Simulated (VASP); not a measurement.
Set up this calculation in VASP 6.6.1, as the native input.

* Task: single point
* Functional: PBE
* Potentials or basis: VASP PAW PBE potentials, release 64 (Mg)
* Cutoff: 520 eV
* k mesh: 10 × 10 × 10
* Occupations: fermi-dirac, width 0.05 eV
* Spin: no spin polarisation
* Dipole correction: no
* Further INCAR settings: ALGO = Normal; EDIFF = 1e-07; NBANDS = 10

The structure of Mg lies in POSCAR:

```
Mg
1.0
    1.6032422661      0.9256323539      7.7508713779
   -1.6032422661      0.9256323539      7.7508713779
    0.0000000000     -1.8512647078      7.7508713779
Mg
3
Direct
    0.7780644100      0.7780644100      0.7780644100
    0.2219355900      0.2219355900      0.2219355900
    0.0000000000      0.0000000000      0.0000000000
```

The input as run:

INCAR

```
PREC     = Accurate       # precision mode
ENCUT    = 520            # plane-wave cutoff, eV
EDIFF    = 1E-7           # SCF threshold, eV
ISMEAR   = -1             # smearing method
SIGMA    = 0.05           # smearing width, eV
LREAL    = False          # projectors in reciprocal space
LASPH    = True           # aspherical terms in the spheres
NELM     = 100            # most SCF steps
ALGO     = Normal         # electronic algorithm
ISIF     = 2              # what is computed and relaxed
LWAVE    = False          # write WAVECAR
LCHARG   = False          # write CHGCAR
GGA      = PE             # functional
NBANDS   = 10             # bands
```

KPOINTS

```
regular mesh
0
Gamma
  10 10 10
```

Potentials or basis: VASP PAW PBE potentials, release 64 (Mg).

The run is started by

```console
$ cat potpaw_PBE.64/Mg/POTCAR > POTCAR
$ mpirun -np 1 vasp_std > vasp.out
```

It gave:

```yaml
Pressure: -0.1 GPa
Largest_force: 0.016 eV/Å
Band_gap_on_the_k_mesh: zero (bands 3 and 4 overlap by 1.73 eV)
```

Wall time 4.5 min on 1 thread of Intel Xeon 8259CL, with other jobs on the host, peak memory 0.5 GiB.
